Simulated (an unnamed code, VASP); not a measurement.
One calculation of Au, two programs

File INCAR:

```
ALGO     = Normal         # electronic algorithm
EDIFF    = 1E-6           # SCF threshold, eV
ENCUT    = 500            # plane-wave cutoff, eV
GGA      = CA             # functional
GGA_COMPAT= F            
ISIF     = 2              # what is computed and relaxed
ISMEAR   = 0              # smearing method
ISYM     = 0            
LASPH    = T              # aspherical terms in the spheres
LCHARG   = F              # write CHGCAR
LREAL    = F              # projectors in reciprocal space
LWAVE    = F              # write WAVECAR
NBANDS   = 30             # bands
NELM     = 120            # most SCF steps
PREC     = Accurate       # precision mode
SIGMA    = 0.1            # smearing width, eV
```

Contents of KPOINTS:

```
k-points
0
Gamma
  7 7 15
```

The input POSCAR:

```
Au
1.0
    5.2858850917      0.0000000000      0.1224813537
    0.0000000000      5.4182798822      0.0000000000
   -1.7081058700      0.0000000000      2.2709032172
Au
4
Direct
    0.0000000000      0.5000000000      0.0000000000
    0.5000000000      0.7500000000      0.0000000000
    0.0000000000      0.0000000000      0.0000000000
    0.5000000000      0.2500000000      0.0000000000
```

Input for the unnamed code:

```yaml
crystal:
  lattice:
    - [5.2858850917, 0.0, 0.1224813537]
    - [0.0, 5.4182798822, 0.0]
    - [-1.70810587, 0.0, 2.2709032172]
  atoms:
    - { symbol: Au, position: [0.0, 0.5, 0.0] }
    - { symbol: Au, position: [0.5, 0.75, 0.0] }
    - { symbol: Au, position: [0.0, 0.0, 0.0] }
    - { symbol: Au, position: [0.5, 0.25, 0.0] }
  symmetry: { detect: false }
basis:
  ecutwfc: 420
kpoints:
  mp_grid: { grid: [7, 7, 15] }
hamiltonian:
  xc: lda
scf:
  occupations: { method: gaussian, width: 0.1 }
  n_extra_bands: 8
output:
  forces: true
  eigenvalues: true
  stress: true
```

Alike in both runs: task single point; functional LDA; k mesh 7 × 7 × 15; occupations gaussian, width 0.1 eV; no spin polarisation.

```csv
,VASP,unnamed code
version,VASP 6.6.1,unnamed code
potentials or method,"VASP PAW LDA potentials, release 64 (Au)","scalar-relativistic, plane waves, PAW"
plane-wave cutoff (eV),500,420
valence electrons in the cell,44,76
```

```csv
,VASP,unnamed code,unnamed code less VASP
gap on the k mesh at the Fermi level (eV),none,none,-
pressure (GPa),2.3,1.8,-0.51
"traceless stress, the component that is largest in VASP (GPa)",6.20,6.06,-0.144
```

LDA's correlation is that of Perdew and Zunger in VASP and of Perdew and Wang (1992) in the unnamed code. A gap of «none» marks a metal or a gap that the smearing closes. VASP's potentials hold 44 valence electrons a cell and the unnamed code's 76, so a difference there can come from the potentials and not from the codes.

Spin-orbit coupling is off throughout.

Run times:

- unnamed code: 16 s of wall time on 8 threads of an Intel Xeon Platinum 8259CL (Skylake/Cascade Lake), started by `dft run input.yaml --threads 8 --pin off --max-ram 20480MiB --backend cpu --events-out ev --progress --plain --runs-dir out`.

Each time is that of a single run on a shared host, so it is rough. A run may also have computed things that aren't shown. The unnamed code was a development build. These times show the scale of the cost.
